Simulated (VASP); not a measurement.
A run of VASP 6.6.1 is set up as follows.

File INCAR:

```
PREC     = Accurate       # precision mode
ENCUT    = 600            # plane-wave cutoff, eV
EDIFF    = 1E-6           # SCF threshold, eV
ISMEAR   = 0              # smearing method
SIGMA    = 0.1            # smearing width, eV
LREAL    = F              # projectors in reciprocal space
LASPH    = T              # aspherical terms in the spheres
NELM     = 80             # most SCF steps
ALGO     = Normal         # electronic algorithm
ISIF     = 3              # what is computed and relaxed
LWAVE    = F              # write WAVECAR
LCHARG   = F              # write CHGCAR
GGA      = PE             # functional
IBRION   = 2              # ionic algorithm
NSW      = 90             # ionic steps
EDIFFG   = -0.04          # ionic threshold
```

File KPOINTS:

```
regular mesh
0
Gamma
  8 8 4
```

Contents of POSCAR:

```
BeB2N
1.0
    1.8999719500     -1.5224041700      0.0000000000
    1.8999719500      1.5224041700      0.0000000000
   -1.1428017700      0.0000000000      5.4551644100
Be B N
1 2 1
Direct
    0.0000000000      0.0000000000      0.0000000000
    0.0000000000      0.5000000000      0.5000000000
    0.5000000000      0.0000000000      0.5000000000
    0.5000000000      0.5000000000      0.5000000000
```

Potentials or basis: VASP PAW PBE potentials, release 64 (Be, B, N).

Launch:

```console
$ cat potpaw_PBE.64/Be/POTCAR potpaw_PBE.64/B/POTCAR potpaw_PBE.64/N/POTCAR > POTCAR
$ mpirun -np 1 vasp_std > vasp.out
```

**Question.** Predict the relaxed cell.

**Answer.** a = 3.350 Å, b = 3.350 Å, c = 2.754 Å, α = 90.75°, β = 90.75°, γ = 61.99°.

**Question.** What does it give for the relaxed volume?

**Answer.** 6.82 Å³/atom.

**Question.** What does it give for the space group after relaxing (to 0.05 Å)?

**Answer.** C2/m (No. 12).

Step by step:
```
step  energy change (eV)  largest force (eV/Å)  pressure (GPa)  volume (Å³)
   1              0.0000                0.0000          141.56        31.56
   3             -7.2020                0.0000           -6.27        48.50
   5             -7.2162                0.0000           -3.42        47.50
   7             -8.2774                0.0000            0.15        43.44
   9             -8.2928                0.0000           -0.76        43.85
  11             -8.5863                0.0000           -7.77        41.06
  13             -8.8544                0.0000          -10.55        39.37
  15             -9.1694                0.0000           -8.95        36.27
  17             -9.2001                0.0000           -6.56        35.69
  19             -9.2259                0.0000           -3.70        35.10
  21             -9.2448                0.0000            0.26        34.52
  23             -9.2512                0.0000           -0.17        34.55
  25             -9.2703                0.0000           -1.90        34.65
  27             -9.2784                0.0000           -2.98        34.67
  29             -9.2820                0.0000           -3.15        34.66
  31             -9.2988                0.0000           -3.93        34.58
  33             -9.3566                0.0000           -7.08        34.11
  35             -9.3792                0.0000           -8.07        33.88
  37             -9.4611                0.0000           -9.74        33.08
  39             -9.4531                0.0000           -7.65        27.90
  41             -9.6688                0.0000          -12.01        29.74
  43             -9.7266                0.0000           -9.39        29.77
  45             -9.8921                0.0000            0.97        27.49
  47            -10.0433                0.0000           -5.91        28.43
  49            -10.0528                0.0000           -6.12        28.55
  51            -10.0769                0.0000            0.94        27.68
  53            -10.0934                0.0000            1.19        26.99
  55            -10.0971                0.0000            0.95        27.18
  57            -10.0980                0.0000           -0.47        27.33
  58            -10.0984                0.0000           -0.12        27.28
```

The PBE cell relaxation behind this (4 atoms in its input) took 22 min of wall time on one MPI rank of AMD EPYC 7R13. The host was shared with other jobs, which can slow a run.
